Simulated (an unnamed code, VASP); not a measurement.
One calculation of SbAs, two programs

```xyz
2
Lattice="3.8920 0.0000 0.0000 -1.9460 3.3706 0.0000 0.0000 0.0000 28.0000" Properties=species:S:1:pos:R:3 pbc="T T T"
As    0.0000    2.2470   14.9770
Sb    1.9460    1.1235   13.0230
```

Alike in both runs: task single point; functional PBE; dispersion D3(BJ); k mesh 9 × 9 × 1; occupations gaussian, width 0.02 eV; no spin polarisation.

|  | VASP | unnamed code |
| --- | --- | --- |
| version | VASP 6.6.1 | unnamed code |
| potentials or method | VASP PAW PBE potentials, release 64 (As, Sb), cutoff 400 eV | scalar-relativistic, plane waves, PAW |
| valence electrons in the cell | 10 | 30 |

|  | VASP | unnamed code | unnamed code less VASP |
| --- | --- | --- | --- |
| gap on the k mesh at the Fermi level (eV) | none | none | - |
| rms of the force components (eV/Å) | 1.778 | 1.778 | +0.0001 |

Atom by atom the forces differ by 0.000 eV/Å (rms over components). A gap of «none» marks a metal or a gap that the smearing closes. VASP's potentials hold 10 valence electrons a cell and the unnamed code's 30, so a difference there can come from the potentials and not from the codes.

Spin-orbit coupling is off throughout.

Run times:

- unnamed code: 8.2 s of wall time on 1 thread of an Intel Xeon Platinum 8375C (Ice Lake), started by `dft run input.yaml --threads 1 --pin off --max-ram 3072MiB --backend cpu --events-out ev --progress --plain --runs-dir out`.

Each time is that of a single run on a shared host, so it is rough. A time includes anything else that the run computed. The unnamed code was a development build.
